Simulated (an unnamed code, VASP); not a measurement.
## Se in VASP and in the unnamed code

```xyz
4
Lattice="4.8682 0.0000 0.0000 0.0000 7.9093 0.0000 0.0000 0.0000 2.7402" Properties=species:S:1:pos:R:3 pbc="T T T"
Se    3.2815    3.1720    0.7230
Se    4.0207    7.1267    2.0172
Se    1.5866    4.7373    0.7230
Se    0.8475    0.7827    2.0172
```

Alike in both runs: task single point; functional PBE; k mesh 10 × 6 × 16; occupations gaussian, width 0.3 eV; no spin polarisation.

|  | VASP | unnamed code |
| --- | --- | --- |
| version | VASP 6.6.1 | unnamed code |
| potentials or method | VASP PAW PBE potentials, release 64 (Se) | scalar-relativistic, plane waves, PAW |
| plane-wave cutoff (eV) | 520 | 420 |
| valence electrons in the cell | 24 | 64 |

|  | VASP | unnamed code | unnamed code less VASP |
| --- | --- | --- | --- |
| gap on the k mesh at the Fermi level (eV) | none | none | - |
| pressure (GPa) | 1.8 | 1.7 | -0.11 |
| traceless stress, the component that is largest in VASP (GPa) | -1.72 | -1.65 | +0.063 |
| rms of the force components (eV/Å) | 0.356 | 0.334 | -0.0224 |

Atom by atom the forces differ by 0.022 eV/Å (rms over components). A gap of «none» marks a metal or a gap that the smearing closes. The functional is the same, so the differences come from potentials, cutoffs and numerics. VASP's potentials hold 24 valence electrons a cell and the unnamed code's 64, so a difference there can come from the potentials and not from the codes.
